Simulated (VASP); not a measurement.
# InSe in VASP: single point with PBEsol+D3(BJ)

Aim: the single point of InSe with PBEsol+D3(BJ).

Program: VASP 6.6.1. These are calculated values, not measurements. Logs are shortened: lines on timing, memory, paths and dates and some standing lists are left out, and cuts for length are marked.

**1. The cell of the first run**

The cell holds a sheet with vacuum, 4 atoms: a = 3.950 Å, b = 3.950 Å, c = 34.520 Å, α = 90.00°, β = 90.00°, γ = 120.00°.

**2. Single point, PBEsol+D3(BJ)**

Input file INCAR:

```
SYSTEM = InSe
ALGO = Normal
DIPOL = 0.5 0.5 0.280
EDIFF = 1E-6
ENCUT = 400
GGA = PS
GGA_COMPAT = .FALSE.
IDIPOL = 3
ISIF = 2
ISMEAR = 0
IVDW = 12
LASPH = .TRUE.
LCHARG = .TRUE.
LDIPOL = .TRUE.
LELF = .TRUE.
LREAL = .FALSE.
LVACPOTAV = .TRUE.
LVHAR = .TRUE.
LWAVE = .FALSE.
NBANDS = 27
NELM = 120
NELMDL = -8
PREC = Accurate
SIGMA = 0.03
```

Input file KPOINTS:

```
k-points
0
G
  12 12 1
  0 0 0
```

Input file POSCAR:

```
InSe
1.0
    3.9499754677      0.0000000000      0.0000000000
   -1.9749877339      3.4207790994      0.0000000000
    0.0000000000      0.0000000000     34.5200000026
Se In
2 2
Direct
    0.6666666667      0.3333333333      0.2028583860
    0.6666666667      0.3333333333      0.3579759130
    0.3333333333      0.6666666667      0.2405375078
    0.3333333333      0.6666666667      0.3202967911
```

Potentials or basis: VASP PAW PBE potentials, release 64 (Se, In_d).

Run with:

```console
cat potpaw_PBE.64/Se/POTCAR potpaw_PBE.64/In_d/POTCAR > POTCAR
mpirun -np 1 vasp_std > vasp.out
```

OUTCAR:

```text
SYSTEM = InSe
   EDIFF = 1E-6
   ENCUT = 400
   GGA = PS
   ISIF = 2
   ISMEAR = 0
   IVDW = 12
   LASPH = .TRUE.
   LREAL = .FALSE.
   NELM = 120
   NELMDL = -8
   PREC = Accurate
 IVDW          = 12

 ion  position               nearest neighbor table
   1  0.667  0.333  0.203-   3 2.63   3 2.63   3 2.63
   2  0.667  0.333  0.358-   4 2.63   4 2.63   4 2.63
   3  0.333  0.667  0.241-   1 2.63   1 2.63   1 2.63   4 2.75
   4  0.333  0.667  0.320-   2 2.63   2 2.63   2 2.63   3 2.75

  LATTYP: Found a hexagonal cell.
 ALAT       =     3.9499754677
 C/A-ratio  =     8.7392947842

  Lattice vectors:

 A1 = (   3.9499754677,   0.0000000000,   0.0000000000)
 A2 = (  -1.9749877339,   3.4207790994,   0.0000000000)
 A3 = (   0.0000000000,   0.0000000000,  34.5200000026)

Analysis of symmetry for initial positions (statically):
=====================================================================
 Subroutine PRICEL returns:
 Original cell was already a primitive cell.

 Routine SETGRP: Setting up the symmetry group for a
 hexagonal supercell.

 Subroutine GETGRP returns: Found 12 space group operations
 (whereof  6 operations were pure point group operations)
 out of a pool of 24 trial point group operations.

The static configuration has the point symmetry C_3v.
 The point group associated with its full space group is D_3h.

Analysis of symmetry for dynamics (positions and initial velocities):
=====================================================================
 Subroutine PRICEL returns:
 Original cell was already a primitive cell.

 Routine SETGRP: Setting up the symmetry group for a
 hexagonal supercell.

 Subroutine GETGRP returns: Found 12 space group operations
 (whereof  6 operations were pure point group operations)
 out of a pool of 24 trial point group operations.

The dynamic configuration has the point symmetry C_3v.
 The point group associated with its full space group is D_3h.

 Subroutine INISYM returns: Found 12 space group operations
 (whereof  6 operations are pure point group operations),
 and found     1 'primitive' translations

----------------------------------------------------------------------------------------

                                     Primitive cell

  volume of cell :     466.4340

  direct lattice vectors                    reciprocal lattice vectors
     3.949975468  0.000000000  0.000000000     0.253166129  0.146165533  0.000000000
    -1.974987734  3.420779099  0.000000000     0.000000000  0.292331066  0.000000000
     0.000000000  0.000000000 34.520000003     0.000000000  0.000000000  0.028968714

  length of vectors
     3.949975468  3.949975468 34.520000003     0.292331066  0.292331066  0.028968714

  position of ions in fractional coordinates (direct lattice)
     0.666666667  0.333333333  0.202858386
     0.666666667  0.333333333  0.357975913
     0.333333333  0.666666667  0.240537508
     0.333333333  0.666666667  0.320296791

  ion indices of the primitive-cell ions
   primitive index   ion index
                 1           1
                 2           2
                 3           3
                 4           4

----------------------------------------------------------------------------------------

 KPOINTS: k-points

Automatic generation of k-mesh.
 Grid dimensions read from file:
 generate k-points for:   12   12    1

 Generating k-lattice:

  Cartesian coordinates                     Fractional coordinates (reciprocal lattice)
     0.021097177  0.012180461  0.000000000     0.083333333  0.000000000  0.000000000
     0.000000000  0.024360922  0.000000000     0.000000000  0.083333333  0.000000000
     0.000000000  0.000000000  0.028968714     0.000000000  0.000000000  1.000000000

  Length of vectors
     0.024360922  0.024360922  0.028968714

  Shift w.r.t. Gamma in fractional coordinates (k-lattice)
     0.000000000  0.000000000  0.000000000

 Subroutine IBZKPT returns following result:
 ===========================================

 Found     19 irreducible k-points:

 Following reciprocal coordinates:
            Coordinates               Weight
  0.000000  0.000000  0.000000      1.000000
  0.083333  0.000000  0.000000      6.000000
  0.166667  0.000000  0.000000      6.000000
  0.250000  0.000000  0.000000      6.000000
  0.333333  0.000000  0.000000      6.000000
  0.416667  0.000000  0.000000      6.000000
[... 11 lines left out ...]
  0.333333  0.250000  0.000000     12.000000
  0.333333  0.333333  0.000000      2.000000
   k-points           NKPTS =     19   k-points in BZ     NKDIM =     19   number of bands    NBANDS=     27
   number of dos      NEDOS =    301   number of ions     NIONS =      4
   total plane-waves  NPLWV = 188160
   dimension x,y,z NGX =    28 NGY =   28 NGZ =  240
   dimension x,y,z NGXF=    56 NGYF=   56 NGZF=  480
   ions per type =               2   2
   NGX,Y,Z   is equivalent  to a cutoff of  11.78, 11.78, 11.56 a.u.
   NGXF,Y,Z  is equivalent  to a cutoff of  23.57, 23.57, 23.12 a.u.
 SYSTEM =  InSe
   PREC   = accura    normal or accurate (medium, high low for compatibility)
   ISTART =      0    job   : 0-new  1-cont  2-samecut
   ICHARG =      2    charge: 1-file 2-atom 10-const
   ISPIN  =      1    spin polarized calculation?
   LNONCOLLINEAR =      F non collinear calculations
   LSORBIT =      F    spin-orbit coupling
   LASPH  =      T    aspherical Exc in radial PAW
   ENCUT  =  400.0 eV  29.40 Ry    5.42 a.u.   6.44  6.44 56.29*2*pi/ulx,y,z
   NELM   =    120;   NELMIN=  2; NELMDL= -8     # of ELM steps
   EDIFF  = 0.1E-05   stopping-criterion for ELM
   LREAL  =      F    real-space projection
   EDIFFG = 0.1E-04   stopping-criterion for IOM
   NSW    =      0    number of steps for IOM
   IBRION =     -1    ionic relax: 0-MD 1-quasi-New 2-CG
   NFREE  =      0    steps in history (QN), initial steepest desc. (CG)
   ISIF   =      2    stress and relaxation
   ISYM   =      2    0-nonsym 1-usesym 2-fastsym
   POTIM  = 0.5000    time-step for ionic-motion
   TEBEG  =    0.0;   TEEND  =   0.0 temperature during run
   PSTRESS=    0.0 pullay stress
   NELECT =      38.0000    total number of electrons
   NUPDOWN=      -1.0000    fix difference up-down
   EMIN   =  10.00;   EMAX   =-10.00  energy-range for DOS
   EFERMI =   0.00;   METHOD = LEGACY
   ISMEAR =     0;   SIGMA  =   0.03  broadening in eV -4-tet -1-fermi 0-gaus
   EFERMI_NEDOS =   21; number of points for ismear=-14 and -15
   IALGO  =     38    algorithm
   IMIX   =      4    mixing-type and parameters
     AMIX     =   0.40;   BMIX     =  1.00
     AMIX_MAG =   1.60;   BMIX_MAG =  1.00
  volume/ion in A,a.u.               =     116.61       786.91
  Fermi-wavevector in a.u.,A,eV,Ry     =   0.709696  1.341132  6.852833  0.503669
  Thomas-Fermi vector in A             =   1.796347
   LORBIT       =      0    0 simple, 1 ext, 2 COOP (PROOUT), +10 PAW based schemes
   GGA     = PS    functional components
   LHFCALC =     F    Hartree Fock is set to
   AEXX    =    0.0000 exact exchange contribution
   IVDW    =    12    specifies the selected vdW correction
   LEPSILON=     F    determine dielectric tensor
   LRPA    =     F    only Hartree local field effects (RPA)
 non-spin polarized calculation
 Gauss-broadening in eV      SIGMA  =   0.03
  energy-cutoff  :      400.00
  volume of cell :      466.43
 maximum number of plane-waves:      8539
 NGX is ok and might be reduce to    28

 dipolmoment           0.000000      0.000000     -0.000005 electrons x Angstroem

 number of electron      38.0000009 magnetization

 dipolmoment           0.000000      0.000000      0.000004 electrons x Angstroem

 Free energy of the ion-electron system (eV)
  ---------------------------------------------------
  ext. energy  EPLUGINS =         0.00000000
  ---------------------------------------------------
  free energy    TOTEN  =       -15.54771931 eV

  energy without entropy =      -15.54771931  energy(sigma->0) =      -15.54771931

 E-fermi :  -3.5540     XC(G=0):  -2.5375

 val. band max:       -3.7590034047   @ k =   0.1667   0.0000   0.0000
 cond. band min:      -1.9241331341   @ k =   0.0000   0.0000   0.0000
 fundamental gap:      1.8348702706
 Fermi energy:        -3.5540306215

 k-point     1 :       0.0000    0.0000    0.0000
  band No.  band energies     occupation
      1     -17.6899      2.00000
      2     -17.4814      2.00000
      3     -17.4814      2.00000
      4     -17.3862      2.00000
      5     -17.3862      2.00000
      6     -17.3772      2.00000
[... 19 lines left out ...]
     26       2.3527      0.00000
     27       2.5002      0.00000

 k-point     2 :       0.0833    0.0000    0.0000
  band No.  band energies     occupation
      1     -17.6897      2.00000
      2     -17.5140      2.00000
      3     -17.4801      2.00000
      4     -17.4253      2.00000
      5     -17.3804      2.00000
      6     -17.3795      2.00000
[... 19 lines left out ...]
     26       2.4422      0.00000
     27       2.4525      0.00000

 k-point     3 :       0.1667    0.0000    0.0000
  band No.  band energies     occupation
      1     -17.6953      2.00000
      2     -17.5808      2.00000
      3     -17.5102      2.00000
      4     -17.4780      2.00000
      5     -17.3859      2.00000
      6     -17.3647      2.00000
[... 19 lines left out ...]
     26       2.3770      0.00000
     27       2.6971      0.00000

 k-point     4 :       0.2500    0.0000    0.0000
  band No.  band energies     occupation
      1     -17.7304      2.00000
      2     -17.6221      2.00000
      3     -17.5979      2.00000
      4     -17.4772      2.00000
      5     -17.3945      2.00000
      6     -17.3432      2.00000
[... 19 lines left out ...]
     26       2.6481      0.00000
     27       3.1252      0.00000

 k-point     5 :       0.3333    0.0000    0.0000
  band No.  band energies     occupation
      1     -17.7860      2.00000
      2     -17.6680      2.00000
      3     -17.6279      2.00000
      4     -17.4782      2.00000
      5     -17.4030      2.00000
      6     -17.3220      2.00000
[... 19 lines left out ...]
     26       3.0807      0.00000
     27       3.7275      0.00000

 k-point     6 :       0.4167    0.0000    0.0000
  band No.  band energies     occupation
      1     -17.8271      2.00000
      2     -17.7122      2.00000
      3     -17.6256      2.00000
      4     -17.4797      2.00000
      5     -17.4091      2.00000
      6     -17.3068      2.00000
[... 294 lines left out ...]
      1     -17.8390      2.00000
      2     -17.7303      2.00000
      3     -17.6232      2.00000
      4     -17.4956      2.00000
      5     -17.3957      2.00000
      6     -17.3124      2.00000
[... 19 lines left out ...]
     26       3.9181      0.00000
     27       4.4980      0.00000

 k-point    17 :       0.2500    0.2500    0.0000
  band No.  band energies     occupation
      1     -17.8230      2.00000
      2     -17.7153      2.00000
      3     -17.6249      2.00000
      4     -17.4982      2.00000
      5     -17.3881      2.00000
      6     -17.3245      2.00000
[... 19 lines left out ...]
     26       3.8930      0.00000
     27       4.0199      0.00000

 k-point    18 :       0.3333    0.2500    0.0000
  band No.  band energies     occupation
      1     -17.8372      2.00000
      2     -17.7319      2.00000
      3     -17.6226      2.00000
      4     -17.5040      2.00000
      5     -17.3835      2.00000
      6     -17.3254      2.00000
[... 19 lines left out ...]
     26       4.2114      0.00000
     27       4.2161      0.00000

 k-point    19 :       0.3333    0.3333    0.0000
  band No.  band energies     occupation
      1     -17.8400      2.00000
      2     -17.7364      2.00000
      3     -17.6218      2.00000
      4     -17.5082      2.00000
      5     -17.3766      2.00000
      6     -17.3319      2.00000
[... 19 lines left out ...]
     26       4.1366      0.00000
     27       4.4281      0.00000

------------------------ aborting loop because EDIFF is reached ----------------------------------------

 Edisp (eV)   -0.83411

 E8    (eV) :    -0.5867

  FORCE on cell =-STRESS in cart. coord.  units (eV):
  Direction    XX          YY          ZZ          XY          YZ          ZX
  --------------------------------------------------------------------------------------
  -------------------------------------------------------------------------------------
  Total       0.02453     0.02453     0.01066    -0.00000     0.00000     0.00000
  in kB       0.08425     0.08425     0.03660    -0.00000     0.00000     0.00000
  external pressure =        0.07 kB  Pullay stress =        0.00 kB

 VOLUME and BASIS-vectors are now :
 -----------------------------------------------------------------------------
  energy-cutoff  :      400.00
  volume of cell :      466.43
      direct lattice vectors                 reciprocal lattice vectors
     3.949975468  0.000000000  0.000000000     0.253166129  0.146165533  0.000000000
    -1.974987734  3.420779099  0.000000000     0.000000000  0.292331066  0.000000000
     0.000000000  0.000000000 34.520000003     0.000000000  0.000000000  0.028968714

 POSITION                                       TOTAL-FORCE (eV/Angst)
 -----------------------------------------------------------------------------------
      1.97499      1.14026      7.00267         0.000000     -0.000000     -0.020834
      1.97499      1.14026     12.35733         0.000000     -0.000000      0.020834
     -0.00000      2.28052      8.30335        -0.000000      0.000000      0.019989
     -0.00000      2.28052     11.05665        -0.000000      0.000000     -0.019989
 -----------------------------------------------------------------------------------
    total drift:                                0.000001     -0.000000     -0.000056

  FREE ENERGIE OF THE ION-ELECTRON SYSTEM (eV)
  ---------------------------------------------------
  free  energy   TOTEN  =       -16.3818273739 eV

  energy  without entropy=      -16.3818273739  energy(sigma->0) =      -16.38182737

 vacuum level on the upper side and lower side of the slab         2.298         2.298
```

Wall time 5 min (1 thread of Intel Xeon 8481C, shared host); peak memory 0.52 GiB.

What came out:

* Free energy: -16.3818 eV
* Largest force: 0.021 eV/Å
* Band gap on the k mesh: 1.83 eV (least direct gap 1.92 eV)
* Dispersion energy per atom: -0.209 eV

Forces in eV/Å, atoms in the order of the input:
```
Se   0.000  0.000 -0.021
Se   0.000  0.000  0.021
In   0.000  0.000  0.020
In   0.000  0.000 -0.020
```

Levels at points of the mesh, in eV from the valence-band top:
```tsv
k point	band 17	band 18	band 19	band 20	band 21	band 22
(0.00, 0.00, 0.00)	-0.24	-0.24	-0.08	1.83	3.01	5.28
(0.50, 0.00, 0.00)	-1.45	-1.25	-0.96	2.34	2.48	4.21
```

Caveat: the PAW data sets were made with another functional, which shifts forces and pressure a little; spin-orbit coupling is left out, which moves the levels of the heavy elements.
